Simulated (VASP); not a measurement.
A run of VASP 6.6.1:

The input POSCAR:

```
Cd
1.0
    3.7073147156      2.1404191490      7.0071172429
   -3.7073147156      2.1404191490      7.0071172429
    0.0000000000     -4.2808382980      7.0071172429
Cd
12
Direct
    0.0984745759      0.4923350441      0.0984745759
    0.0984745759      0.0984745759      0.4923350441
    0.4923350441      0.0984745759      0.0984745759
    0.9015254241      0.5076649559      0.9015254241
    0.5076649559      0.9015254241      0.9015254241
    0.9015254241      0.9015254241      0.5076649559
    0.2416126300      0.6388888928      0.2416126300
    0.2416126300      0.2416126300      0.6388888928
    0.6388888928      0.2416126300      0.2416126300
    0.7583873700      0.3611111072      0.7583873700
    0.3611111072      0.7583873700      0.7583873700
    0.7583873700      0.7583873700      0.3611111072
```

The input INCAR.step1:

```
SYSTEM = Cd
PREC = Accurate
ENCUT = 600
ISMEAR = 0
SIGMA = 0.1
LREAL = .False.
LASPH = .True.
NELM = 60
GGA = PE
ALGO = Normal
EDIFF = 1E-4
LWAVE = .True.
LCHARG = .False.
LUSENCCL = .False.
```

File INCAR.step2:

```
SYSTEM = Cd
PREC = Accurate
ENCUT = 600
EDIFF = 1E-6
ISMEAR = 0
SIGMA = 0.1
LREAL = .False.
LASPH = .True.
NELM = 60
ALGO = Normal
ISIF = 3
LWAVE = .False.
LCHARG = .False.
METAGGA = R2SCAN
LMIXTAU = .True.
IBRION = 2
NSW = 100
EDIFFG = -0.01
ISTART = 1
LUSENCCL = .False.
```

KPOINTS

```
Automatic mesh
0
Gamma
  6 6 6
  0 0 0
```

Potentials or basis: VASP PAW PBE potentials, release 64 (Cd).

Run with:

```bash
$ cat potpaw_PBE.64/Cd/POTCAR > POTCAR
$ cp INCAR.step1 INCAR
$ mpirun -np 1 vasp_std > vasp.out
$ cp INCAR.step2 INCAR
$ mpirun -np 1 vasp_std > vasp.out
```

Hardware: 1 × NVIDIA H100 80GB with 1 thread of AMD EPYC 7R13 Processor (Zen 3) (shared host).

Q: Estimate the wall time of this run.

A: It took 43 min on 1 × NVIDIA H100 80GB with 1 thread of AMD EPYC 7R13 Processor (Zen 3), on a shared host, peak memory 2.1 GiB. Counts: k points 32, ion steps 11.
